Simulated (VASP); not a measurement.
# Pt (Immm) in VASP: further runs

Runs on Pt. Level: r2SCAN. Tasks: single point.

Program: VASP 6.6.1. These are calculated values, not measurements. Logs are shortened: lines on timing, memory, paths and dates and some standing lists are left out, and cuts for length are marked.

## (1) The cell of the first run

The structure is orthorhombic, space group Immm (No. 71). Conventional cell: a = 2.741 Å, b = 2.797 Å, c = 3.916 Å, α = 90.00°, β = 90.00°, γ = 90.00°. Pt (site symmetry mmm) has 12 Pt at 2.74 to 2.80 Å within 3.6 Å.

## (2) Single point, r2SCAN (strain -0.0200 x Voigt [0, 0, 0, 0, 0, 1])

File POSCAR:

```
Pt
1.0
   -0.0195790000      1.9579000000      1.9579000000
    1.9579000000     -0.0195790000      1.9579000000
    1.9383210000      1.9383210000      0.0000000000
Pt
1
Direct
    0.0000000000      0.0000000000      0.0000000000
```

File INCAR.step1:

```
SYSTEM = Pt
ALGO     = Normal         ! electronic algorithm
EDIFF    = 1E-4           ! SCF threshold, eV
ENCUT    = 520            ! plane-wave cutoff, eV
GGA      = PE             ! functional
ISMEAR   = 0              ! smearing method
LASPH    = .TRUE.         ! aspherical terms in the spheres
LCHARG   = .FALSE.        ! write CHGCAR
LREAL    = .FALSE.        ! projectors in reciprocal space
LWAVE    = .TRUE.         ! write WAVECAR
NBANDS   = 11             ! bands
NELM     = 80             ! most SCF steps
PREC     = Accurate       ! precision mode
SIGMA    = 0.15           ! smearing width, eV
```

File INCAR.step2:

```
SYSTEM = Pt
ALGO     = Normal         ! electronic algorithm
EDIFF    = 1E-6           ! SCF threshold, eV
ENCUT    = 520            ! plane-wave cutoff, eV
ISIF     = 2              ! what is computed and relaxed
ISMEAR   = 0              ! smearing method
ISTART   = 1            
LASPH    = .TRUE.         ! aspherical terms in the spheres
LCHARG   = .FALSE.        ! write CHGCAR
LMIXTAU  = .TRUE.       
LREAL    = .FALSE.        ! projectors in reciprocal space
LWAVE    = .FALSE.        ! write WAVECAR
METAGGA  = R2SCAN         ! meta-GGA
NBANDS   = 11             ! bands
NELM     = 80             ! most SCF steps
PREC     = Accurate       ! precision mode
SIGMA    = 0.15           ! smearing width, eV
```

File KPOINTS:

```
k-points
0
G
  20 20 20
  0 0 0
```

Potentials or basis: VASP PAW PBE potentials, release 64 (Pt).

Launch:

```console
$ cat potpaw_PBE.64/Pt/POTCAR > POTCAR
$ cp INCAR.step1 INCAR
$ mpirun -np 1 vasp_std > vasp.out
$ cp INCAR.step2 INCAR
$ mpirun -np 1 vasp_std > vasp.out
```

OUTCAR:

```text
SYSTEM = Pt
   EDIFF = 1E-6
   ENCUT = 520
   ISIF = 2
   ISMEAR = 0
   ISTART = 1
   LASPH = .TRUE.
   LREAL = .FALSE.
   METAGGA = R2SCAN
   NELM = 80
   PREC = Accurate

 ion  position               nearest neighbor table
   1  0.000  0.000  0.000-

  LATTYP: Found a body centered orthorhombic cell.
 ALAT       =     2.7411998464
 B/A-ratio  =     1.0202020202
 C/A-ratio  =     1.4284985479

  Lattice vectors:

 A1 = (   0.0195790000,  -1.9579000000,  -1.9579000000)
 A2 = (  -0.0195790000,   1.9579000000,  -1.9579000000)
 A3 = (   1.9579000000,  -0.0195790000,   1.9579000000)

Analysis of symmetry for initial positions (statically):
=====================================================================
 Subroutine PRICEL returns:
 Original cell was already a primitive cell.

 Routine SETGRP: Setting up the symmetry group for a
 body centered orthorhombic supercell.

 Subroutine GETGRP returns: Found  8 space group operations
 (whereof  8 operations were pure point group operations)
 out of a pool of  8 trial point group operations.

The static configuration has the point symmetry D_2h.

Analysis of symmetry for dynamics (positions and initial velocities):
=====================================================================
 Subroutine PRICEL returns:
 Original cell was already a primitive cell.

 Routine SETGRP: Setting up the symmetry group for a
 body centered orthorhombic supercell.

 Subroutine GETGRP returns: Found  8 space group operations
 (whereof  8 operations were pure point group operations)
 out of a pool of  8 trial point group operations.

The dynamic configuration has the point symmetry D_2h.

 Subroutine INISYM returns: Found  8 space group operations
 (whereof  8 operations are pure point group operations),
 and found     1 'primitive' translations

----------------------------------------------------------------------------------------

                                     Primitive cell

  volume of cell :      15.0092

  direct lattice vectors                    reciprocal lattice vectors
    -0.019579000  1.957900000  1.957900000    -0.252847186  0.252847186  0.255375658
     1.957900000 -0.019579000  1.957900000     0.252847186 -0.252847186  0.255375658
     1.938321000  1.938321000  0.000000000     0.257955210  0.257955210 -0.255375658

  length of vectors
     2.768957955  2.768957955  2.741199846     0.439408836  0.439408836  0.445307205

  position of ions in fractional coordinates (direct lattice)
     0.000000000  0.000000000  0.000000000

  ion indices of the primitive-cell ions
   primitive index   ion index
                 1           1

----------------------------------------------------------------------------------------

 KPOINTS: k-points

Automatic generation of k-mesh.
 Grid dimensions read from file:
 generate k-points for:   20   20   20

 Generating k-lattice:

  Cartesian coordinates                     Fractional coordinates (reciprocal lattice)
    -0.012642359  0.012642359  0.012768783     0.050000000 -0.000000000  0.000000000
     0.012642359 -0.012642359  0.012768783    -0.000000000  0.050000000  0.000000000
     0.012897760  0.012897760 -0.012768783     0.000000000  0.000000000  0.050000000

  Length of vectors
     0.021970442  0.021970442  0.022265360

  Shift w.r.t. Gamma in fractional coordinates (k-lattice)
     0.000000000  0.000000000  0.000000000

 Subroutine IBZKPT returns following result:
 ===========================================

 Found   1166 irreducible k-points:

 Following reciprocal coordinates:
            Coordinates               Weight
  0.000000  0.000000  0.000000      1.000000
  0.050000 -0.000000  0.000000      4.000000
  0.100000  0.000000  0.000000      4.000000
  0.150000  0.000000  0.000000      4.000000
  0.200000  0.000000  0.000000      4.000000
  0.250000  0.000000  0.000000      4.000000
[... 16 lines left out ...]
 -0.400000  0.050000  0.000000      4.000000
 -0.350000  0.050000  0.000000      4.000000
 [... further k-points ...]
   k-points           NKPTS =   1166   k-points in BZ     NKDIM =   1166   number of bands    NBANDS=     11
   number of dos      NEDOS =    301   number of ions     NIONS =      1
   total plane-waves  NPLWV =  11520
   dimension x,y,z NGX =    24 NGY =   24 NGZ =   20
   dimension x,y,z NGXF=    48 NGYF=   48 NGZF=   40
   ions per type =               1
   NGX,Y,Z   is equivalent  to a cutoff of  14.41, 14.41, 12.13 a.u.
   NGXF,Y,Z  is equivalent  to a cutoff of  28.82, 28.82, 24.26 a.u.
 SYSTEM =  Pt
   PREC   = accura    normal or accurate (medium, high low for compatibility)
   ISTART =      1    job   : 0-new  1-cont  2-samecut
   ICHARG =      0    charge: 1-file 2-atom 10-const
   ISPIN  =      1    spin polarized calculation?
   LNONCOLLINEAR =      F non collinear calculations
   LSORBIT =      F    spin-orbit coupling
   LASPH  =      T    aspherical Exc in radial PAW
   ENCUT  =  520.0 eV  38.22 Ry    6.18 a.u.   5.15  5.15  5.10*2*pi/ulx,y,z
   NELM   =     80;   NELMIN=  2; NELMDL=  0     # of ELM steps
   EDIFF  = 0.1E-05   stopping-criterion for ELM
   LREAL  =      F    real-space projection
   EDIFFG = 0.1E-04   stopping-criterion for IOM
   NSW    =      0    number of steps for IOM
   IBRION =     -1    ionic relax: 0-MD 1-quasi-New 2-CG
   NFREE  =      0    steps in history (QN), initial steepest desc. (CG)
   ISIF   =      2    stress and relaxation
   ISYM   =      2    0-nonsym 1-usesym 2-fastsym
   POTIM  = 0.5000    time-step for ionic-motion
   TEBEG  =    0.0;   TEEND  =   0.0 temperature during run
   PSTRESS=    0.0 pullay stress
   NELECT =      10.0000    total number of electrons
   NUPDOWN=      -1.0000    fix difference up-down
   EMIN   =  10.00;   EMAX   =-10.00  energy-range for DOS
   EFERMI =   0.00;   METHOD = LEGACY
   ISMEAR =     0;   SIGMA  =   0.15  broadening in eV -4-tet -1-fermi 0-gaus
   EFERMI_NEDOS =   21; number of points for ismear=-14 and -15
   IALGO  =     38    algorithm
   IMIX   =      4    mixing-type and parameters
     AMIX     =   0.40;   BMIX     =  1.00
     AMIX_MAG =   1.60;   BMIX_MAG =  1.00
  volume/ion in A,a.u.               =      15.01       101.29
  Fermi-wavevector in a.u.,A,eV,Ry     =   1.429844  2.702014 27.816502  2.044455
  Thomas-Fermi vector in A             =   2.549754
   LORBIT       =      0    0 simple, 1 ext, 2 COOP (PROOUT), +10 PAW based schemes
   METAGGA = R2SCAN    functional components
   LHFCALC =     F    Hartree Fock is set to
   AEXX    =    0.0000 exact exchange contribution
   IVDW    =     0    specifies the selected vdW correction
   LEPSILON=     F    determine dielectric tensor
   LRPA    =     F    only Hartree local field effects (RPA)
 non-spin polarized calculation
 Gauss-broadening in eV      SIGMA  =   0.15
  energy-cutoff  :      520.00
  volume of cell :       15.01
 maximum number of plane-waves:       415
 NGX is ok and might be reduce to    24

 number of electron      10.0000001 magnetization

 Free energy of the ion-electron system (eV)
  ---------------------------------------------------
  ext. energy  EPLUGINS =         0.00000000
  ---------------------------------------------------
  free energy    TOTEN  =       -51.50390298 eV

  energy without entropy =      -51.48582544  energy(sigma->0) =      -51.49486421

 E-fermi :  11.1124     XC(G=0): -14.6677

 val. band max:       11.1122520644   @ k =   0.0500   0.0000   0.4500
 cond. band min:      11.1129106421   @ k =   0.4500  -0.0000   0.1500
 fundamental gap:      0.0006585777
 Fermi energy:        11.1124307197

 k-point     1 :       0.0000    0.0000    0.0000
  band No.  band energies     occupation
      1       0.5553      2.00000
      2       7.0401      2.00000
      3       7.1481      2.00000
      4       7.2882      2.00000
      5       9.3508      2.00000
      6       9.3545      2.00000
      7      26.5694      0.00000
      8      31.4361      0.00000
      9      31.7827      0.00000
     10      32.1246      0.00000
     11      37.6682      0.00000

 k-point     2 :       0.0500   -0.0000    0.0000
  band No.  band energies     occupation
      1       0.6591      2.00000
      2       7.0156      2.00000
      3       7.1650      2.00000
      4       7.3294      2.00000
      5       9.3307      2.00000
      6       9.3342      2.00000
      7      26.7269      0.00000
      8      30.9935      0.00000
      9      31.8567      0.00000
     10      32.2802      0.00000
     11      38.2612      0.00000

 k-point     3 :       0.1000    0.0000    0.0000
  band No.  band energies     occupation
      1       0.9627      2.00000
      2       6.9123      2.00000
      3       7.2490      2.00000
      4       7.4399      2.00000
      5       9.2869      2.00000
      6       9.2899      2.00000
      7      27.1618      0.00000
      8      29.8130      0.00000
      9      32.3090      0.00000
     10      32.7359      0.00000
     11      39.1360      0.00000

 k-point     4 :       0.1500    0.0000    0.0000
  band No.  band energies     occupation
      1       1.4391      2.00000
      2       6.7757      2.00000
      3       7.3612      2.00000
      4       7.5749      2.00000
      5       9.2709      2.00000
      6       9.2719      2.00000
      7      27.7123      0.00000
      8      28.4104      0.00000
      9      33.0530      0.00000
     10      33.4562      0.00000
     11      37.8557      0.00000

 k-point     5 :       0.2000    0.0000    0.0000
  band No.  band energies     occupation
      1       2.0315      2.00000
      2       6.6947      2.00000
      3       7.4296      2.00000
      4       7.6598      2.00000
      5       9.3540      2.00000
      6       9.3635      2.00000
      7      26.7344      0.00000
      8      28.3098      0.00000
      9      33.9950      0.00000
     10      34.3650      0.00000
     11      36.3889      0.00000
[... 211 lines left out ...]
 k-point    21 :       0.5000    0.0500    0.0000
  band No.  band energies     occupation
      1       3.5331      2.00000
      2       6.8952      2.00000
      3       7.2691      2.00000
      4       9.8565      2.00000
      5      11.1783      0.53484
      6      11.8690      0.00000
      7      17.2071      0.00000
      8      26.4504      0.00000
      9      30.9227      0.00000
     10      31.2670      0.00000
     11      40.7540      0.00000

 k-point    22 :      -0.4500    0.0500    0.0000
  band No.  band energies     occupation
      1       3.5349      2.00000
      2       6.9110      2.00000
      3       7.2692      2.00000
      4       9.8101      2.00000
      5      11.0517      1.43326
      6      11.7797      0.00000
      7      17.4572      0.00000
      8      26.4872      0.00000
      9      30.7553      0.00000
     10      31.6046      0.00000
     11      40.4898      0.00000

 k-point    23 :      -0.4000    0.0500    0.0000
  band No.  band energies     occupation
      1       3.5325      2.00000
      2       6.9815      2.00000
      3       7.3229      2.00000
      4       9.1561      2.00000
      5      10.7525      1.99931
      6      11.3368      0.03438
      7      18.7915      0.00000
      8      26.7355      0.00000
      9      31.0272      0.00000
     10      32.4096      0.00000
     11      39.4013      0.00000

 k-point    24 :      -0.3500    0.0500    0.0000
  band No.  band energies     occupation
      1       3.4823      2.00000
      2       7.0938      2.00000
      3       7.4232      2.00000
      4       8.1920      2.00000
      5      10.3359      2.00000
      6      10.8933      1.96113
      7      20.6058      0.00000
      8      27.1802      0.00000
      9      31.6647      0.00000
     10      33.6316      0.00000
     11      37.8822      0.00000

 [... further k-points ...]

------------------------ aborting loop because EDIFF is reached ----------------------------------------

  FORCE on cell =-STRESS in cart. coord.  units (eV):
  Direction    XX          YY          ZZ          XY          YZ          ZX
  --------------------------------------------------------------------------------------
  -------------------------------------------------------------------------------------
  Total        0.6045205      0.6045205      0.5655901      0.1440260      0.0000000      0.0000000
  in kB       64.5302746     64.5302746     60.3745991     15.3742310      0.0000000      0.0000000
  external PRESSURE =      63.1450494 kB  Pullay stress =       0.0000000 kB

 VOLUME and BASIS-vectors are now :
 -----------------------------------------------------------------------------
  energy-cutoff  :      520.00
  volume of cell :       15.01
      direct lattice vectors                 reciprocal lattice vectors
    -0.019579000  1.957900000  1.957900000    -0.252847186  0.252847186  0.255375658
     1.957900000 -0.019579000  1.957900000     0.252847186 -0.252847186  0.255375658
     1.938321000  1.938321000  0.000000000     0.257955210  0.257955210 -0.255375658

 POSITION                                       TOTAL-FORCE (eV/Angst)
 -----------------------------------------------------------------------------------
      0.00000      0.00000      0.00000         0.000000      0.000000      0.000000
 -----------------------------------------------------------------------------------
    total drift:                                0.000000      0.000000     -0.000000

  FREE ENERGIE OF THE ION-ELECTRON SYSTEM (eV)
  ---------------------------------------------------
  free  energy   TOTEN  =       -51.5039029778 eV

  energy  without entropy=      -51.4858254407  energy(sigma->0) =      -51.49486421
```

Wall time 3.1 min (1 thread of Intel Xeon 6975P-C (Granite Rapids), shared host); peak memory 0.3 GiB.

What came out:

* Free energy: -51.5039 eV
* Pressure: 6.3 GPa
* Band gap on the k mesh: zero (bands 5 and 6 overlap by 2.45 eV)

Stress tensor (GPa, compression positive):
```
6.45 1.54 0.00
1.54 6.45 0.00
0.00 0.00 6.04
```

Caveat: the cell differs from its parent crystal (strain -0.0200 x Voigt [0, 0, 0, 0, 0, 1]); the cell stands under pressure; the PAW data sets were made with another functional, which shifts forces and pressure a little; spin-orbit coupling is left out, which moves the levels of the heavy elements.

(Continued in part 2 of 2.)
